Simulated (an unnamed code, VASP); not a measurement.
**Two plane-wave programs on W**

Contents of INCAR:

```
PREC = Accurate ; ENCUT = 520
EDIFF = 1E-7 ; ISMEAR = 1
SIGMA = 0.2 ; LREAL = F
LASPH = T ; NELM = 80
ALGO = Fast ; ISIF = 2
LWAVE = F ; LCHARG = F
LDIPOL = T ; IDIPOL = 3
DIPOL = 0.5 0.5 0.500 ; GGA = PE
NBANDS = 58
```

KPOINTS

```
regular mesh
0
Gamma
  11 11 1
```

Contents of POSCAR:

```
W
1.0
    3.1835586448      0.0000000000      0.0000000000
    0.0000000000      3.1835586448      0.0000000000
    0.0000000000      0.0000000000     24.5506759344
W
7
Direct
    0.5000000000      0.5000000000      0.3054905706
    0.0000000000      0.0000000000      0.3703270471
    0.5000000000      0.5000000000      0.4351635235
    0.0000000000      0.0000000000      0.5000000000
    0.5000000000      0.5000000000      0.5648364765
    0.0000000000      0.0000000000      0.6296729529
    0.5000000000      0.5000000000      0.6945094294
```

Input for the unnamed code:

```yaml
crystal:
  lattice:
    - [3.1835586448, 0.0, 0.0]
    - [0.0, 3.1835586448, 0.0]
    - [0.0, 0.0, 24.5506759344]
  atoms:
    - { symbol: W, position: [0.5, 0.5, 0.3054905706] }
    - { symbol: W, position: [0.0, 0.0, 0.3703270471] }
    - { symbol: W, position: [0.5, 0.5, 0.4351635235] }
    - { symbol: W, position: [0.0, 0.0, 0.5] }
    - { symbol: W, position: [0.5, 0.5, 0.5648364765] }
    - { symbol: W, position: [0.0, 0.0, 0.6296729529] }
    - { symbol: W, position: [0.5, 0.5, 0.6945094294] }
basis:
  ecutwfc: 420
kpoints:
  mp_grid: { grid: [11, 11, 1] }
hamiltonian:
  xc: pbe
scf:
  occupations: { method: methfessel_paxton, width: 0.2 }
output:
  forces: true
  stress: true
  eigenvalues: true
efield:
  axis: 3
  dipole_correction: true
  ramp_width: 0.04
```

Alike in both runs: task single point; functional PBE; k mesh 11 × 11 × 1; occupations methfessel-paxton of order 1, width 0.2 eV; no spin polarisation.

```csv
,VASP,unnamed code
version,VASP 6.6.1,unnamed code
potentials or method,"VASP PAW PBE potentials, release 64 (W_sv)","scalar-relativistic, plane waves, PAW"
plane-wave cutoff (eV),520,420
valence electrons in the cell,98,98
```

The unnamed code gave:

* gap on the k mesh at the Fermi level (eV): none
* rms of the force components (eV/Å): 0.766

Task: Which values does VASP return?

Result: gap on the k mesh at the Fermi level (eV): none; rms of the force components (eV/Å): 0.762.

Atom by atom the forces differ by 0.010 eV/Å (rms over components). A gap of «none» marks a metal or a gap that the smearing closes.

Neither program's run includes spin-orbit coupling.

Run times:

- unnamed code: 19 s of wall time on 1 thread of a virtual AMD Turin (Zen 5), started by `dft run input.yaml --threads 1 --pin off --max-ram 2560MiB --backend cpu --events-out ev --progress --plain --runs-dir out`.

Each time is that of a single run on a shared host, so it is rough. A run may also have computed things that aren't shown. The unnamed code was a development build. These times show the scale of the cost.
